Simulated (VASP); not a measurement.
A run of VASP 6.6.1:

Contents of INCAR:

```
SYSTEM = O
ALGO = Normal ; EDIFF = 1E-6
ENCUT = 520 ; GGA_COMPAT = .False.
ISIF = 2 ; ISMEAR = -1
ISPIN = 2 ; LASPH = .True.
LCHARG = .False. ; LORBIT = 11
LREAL = .False. ; LWAVE = .False.
MAGMOM = 1 1 ; NBANDS = 17
NELM = 200 ; NELMDL = -8
PREC = Accurate ; SIGMA = 0.02
```

KPOINTS

```
k-points
0
Gamma
  1 1 1
  0 0 0
```

The input POSCAR:

```
O
1.0
    9.0000000000      0.0000000000      0.0000000000
    0.0000000000      9.5000000000      0.0000000000
    0.0000000000      0.0000000000     10.0000000000
O
2
Direct
    0.5000000000      0.5000000000      0.4400083806
    0.5000000000      0.5000000000      0.5599916194
```

Potentials or basis: VASP PAW LDA potentials, release 64 (O).

Launch:

```sh
$ cat potpaw_LDA.64/O/POTCAR > POTCAR
$ mpirun -np 1 vasp_gam > vasp.out
```

Hardware: 1 thread of AMD EPYC 7R13 Processor (Zen 3) (shared host).

Question: How long does it take, and how much memory?

Answer: Wall time 35 s on 1 thread of AMD EPYC 7R13 Processor (Zen 3), on a shared host, peak memory 0.61 GiB. Counts: scf iterations 24, k points 1.
